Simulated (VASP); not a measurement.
Wanted: the native input for a VASP 6.6.1 run.

```yaml
Task: single point
Functional: PBE
Dispersion: D3(BJ)
Potentials_or_basis: VASP PAW PBE potentials, release 64 (In_d, Sb)
Cutoff: 400 eV
k_mesh: 6 × 6 × 1
Occupations: gaussian, width 0.05 eV
Spin: no spin polarisation
Dipole_correction: yes
Further_INCAR_settings: ALGO = Normal; EDIFF = 1e-06; NBANDS = 26; NELMDL = -8
```

The structure of InSb lies in POSCAR:

```
InSb
1.0
    4.6453220953      0.0000000000      0.0000000000
   -2.3226610477      4.0229669433      0.0000000000
    0.0000000000      0.0000000000     19.0491157136
In Sb
2 2
Direct
    0.3333333333      0.6666666667      0.2841301088
    0.8888888889      1.2222222222      0.4741749980
    0.6666666667      0.3333333333      0.2362314381
    0.5555555556      1.5555555556      0.4231425123
```

This cell differs from its parent crystal: layers slid over each other, then relaxed in part.

The input as run:

INCAR

```
SYSTEM = InSb
PREC = Accurate
ENCUT = 400
EDIFF = 1E-6
ISMEAR = 0
SIGMA = 0.05
LREAL = .FALSE.
LASPH = .TRUE.
NELM = 120
ALGO = Normal
ISIF = 2
LWAVE = .FALSE.
LCHARG = .TRUE.
LDIPOL = .TRUE.
IDIPOL = 3
DIPOL = 0.5 0.5 0.354
GGA = PE
IVDW = 12
LELF = .TRUE.
LVHAR = .TRUE.
LVACPOTAV = .TRUE.
NBANDS = 26
GGA_COMPAT = .FALSE.
NELMDL = -8
```

KPOINTS

```
regular mesh
0
G
  6 6 1
  0 0 0
```

Potentials or basis: VASP PAW PBE potentials, release 64 (In_d, Sb).

The run is started by

```bash
$ cat potpaw_PBE.64/In_d/POTCAR potpaw_PBE.64/Sb/POTCAR > POTCAR
$ mpirun -np 1 vasp_std > vasp.out
```

Results of the run:

| Property | Result |
| --- | --- |
| Largest force | 0.220 eV/Å |
| Band gap on the k mesh | zero (bands 18 and 19 overlap by 0.15 eV) |
| Dispersion energy per atom | -0.227 eV |

Caveat: the cell differs from its parent crystal (layers slid over each other, then relaxed in part); spin-orbit coupling is left out, which moves the levels of the heavy elements.

Run time: 7 min on 1 thread of Intel Xeon 8481C (shared host), peak memory 0.39 GiB.
